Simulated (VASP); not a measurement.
A run of VASP 6.6.1:

File INCAR:

```
SYSTEM = Ir
ALGO = Normal
EDIFF = 1E-7
EDIFFG = -0.02
ENCUT = 500
GGA = PS
GGA_COMPAT = .FALSE.
IBRION = 2
ISIF = 3
ISMEAR = -1
IVDW = 12
LASPH = .TRUE.
LCHARG = .FALSE.
LREAL = .FALSE.
LWAVE = .FALSE.
NELM = 120
NELMIN = 4
NSW = 50
PREC = Accurate
SIGMA = 0.05
```

Contents of KPOINTS:

```
k-points
0
G
  11 11 6
  0 0 0
```

File POSCAR:

```
Ir
1.0
    2.7513778900      0.0000000000      0.0000000000
   -1.3756889500      2.3827631500      0.0000000000
    0.0000000000      0.0000000000      4.4622900000
Ir
2
Direct
    0.6666666667      0.3333333333      0.7500000000
    0.3333333333      0.6666666667      0.2500000000
```

Potentials or basis: VASP PAW PBE potentials, release 64 (Ir).

The run is started by

```bash
$ cat potpaw_PBE.64/Ir/POTCAR > POTCAR
$ mpirun -np 1 vasp_std > vasp.out
```

Hardware: 1 thread of Intel Xeon 8481C, on a shared host.

How long does it take, and how much memory?

Run time: 54 s on 1 thread of Intel Xeon 8481C, on a shared host, peak memory 0.18 GiB. Counts: scf iterations 45, k points 64, ion steps 5.
